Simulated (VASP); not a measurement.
Tc: single point with PBE+D3(BJ)

Tc, a slab with vacuum:

```
CELL_PARAMETERS angstrom
5.48000 0.00000 0.00000
4.11000 7.11873 0.00000
0.00000 0.00000 15.39496
ATOMIC_POSITIONS crystal
Tc 0.00000 0.00000 0.06496
Tc 0.50000 0.00000 0.06496
Tc 0.00000 0.33333 0.06496
Tc 0.50000 0.33333 0.06496
Tc 0.00000 0.66667 0.06496
Tc 0.50000 0.66667 0.06496
Tc 0.83333 0.22222 0.20324
Tc 0.33333 0.22222 0.20324
Tc 0.83333 0.55556 0.20324
Tc 0.33333 0.55556 0.20324
Tc 0.83333 0.88889 0.20324
Tc 0.33333 0.88889 0.20324
Tc 0.00000 0.00000 0.34151
Tc 0.50000 0.00000 0.34151
Tc 0.00000 0.33333 0.34151
Tc 0.50000 0.33333 0.34151
Tc 0.00000 0.66667 0.34151
Tc 0.50000 0.66667 0.34151
```

```
Program             : VASP 6.6.1
Task                : single point
Functional          : PBE
Dispersion          : D3(BJ)
Potentials or basis : VASP PAW PBE potentials, release 64 (Tc_pv)
Cutoff              : 520 eV
k mesh              : 3 × 2 × 1
Occupations         : fermi-dirac, width 0.1 eV
Spin                : no spin polarisation
```

```json
{
  "Largest force": "0.065 eV/Å",
  "Band gap on the k mesh": "zero (bands 117 and 118 overlap by 0.36 eV)",
  "Dispersion energy per atom": "-0.423 eV"
}
```

Forces on the atoms (eV/Å):
```
Tc   0.000  0.000  0.065
Tc   0.000  0.000  0.065
Tc   0.000  0.000  0.065
Tc   0.000  0.000  0.065
Tc   0.000  0.000  0.065
Tc   0.000  0.000  0.065
Tc   0.000  0.000  0.000
Tc   0.000  0.000  0.000
Tc   0.000  0.000  0.000
Tc   0.000  0.000  0.000
Tc   0.000  0.000  0.000
Tc   0.000  0.000  0.000
Tc   0.000  0.000 -0.065
Tc   0.000  0.000 -0.065
Tc   0.000  0.000 -0.065
Tc   0.000  0.000 -0.065
Tc   0.000  0.000 -0.065
Tc   0.000  0.000 -0.065
```

Levels at points of the mesh, in eV from the Fermi level:
```
           k point  band 113  band 114  band 115  band 116  band 117  band 118  band 119  band 120
(0.00, 0.00, 0.00)      0.01      0.01      0.03      0.03      0.26      0.26      0.40      0.47
(0.00, 0.50, 0.00)     -0.13     -0.13     -0.12     -0.12      0.03      0.03      0.37      0.37
```

Run time: 13 min on 1 thread of Intel(R) Xeon(R) Platinum 8488C (Sapphire Rapids), on a shared host, peak memory 0.77 GiB.

Caveat: the k points lie up to 0.44 Å⁻¹ apart; there is no dipole correction, which matters where the two faces differ.
